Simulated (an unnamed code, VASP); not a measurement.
# Two plane-wave programs on SrO

```
Sr O
1.0
     0.00000    2.53234    2.53234
     2.53234    0.00000    2.53234
     2.53234    2.53234    0.00000
Sr O
1 1
Direct
  0.00000 0.00000 0.00000
  0.50000 0.50000 0.50000
```

Alike in both runs: functional LDA; k mesh 6 × 6 × 6; occupations gaussian, width 0.02 eV; no spin polarisation.

The unnamed code relaxed the structure, and its values are those at the end. VASP's run is a single point on that final structure, the one shown.

```csv
,VASP,unnamed code
version,VASP 6.6.1,unnamed code
potentials or method,"VASP PAW LDA potentials, release 64 (Sr_sv, O), cutoff 520 eV","scalar-relativistic, plane waves, PAW"
valence electrons in the cell,16,16
```

The unnamed code gave:

| Property | Result |
| --- | --- |
| gap on the k mesh at the Fermi level (eV) | 3.12 |
| least direct gap on the mesh (eV) | 3.16 |
| pressure (GPa) | 0.0 |

**Question.** Estimate VASP's values.

**Answer.** gap on the k mesh at the Fermi level (eV): 3.06; least direct gap on the mesh (eV): 3.11; pressure (GPa): 0.8.

LDA's correlation is that of Perdew and Zunger in VASP and of Perdew and Wang (1992) in the unnamed code.

How long it took:

|  | unnamed code | VASP |
| --- | --- | --- |
| wall time | 2.1 s | not given |
| run on | 4 threads | 1 core |
| processor | Intel Xeon Platinum 8375C (Ice Lake) | Intel Xeon Platinum 8488C (Sapphire Rapids) |
| launch command | `dft run input.yaml --threads 4 --pin off --max-ram 10240MiB --backend cpu --events-out ev --progress --plain --runs-dir out` | `mpirun -np 1 vasp_std > vasp.out` |

Each time is that of a single run on a shared host, so it is rough. The unnamed code's time covers its whole relaxation, of 8 steps. The unnamed code was a development build.
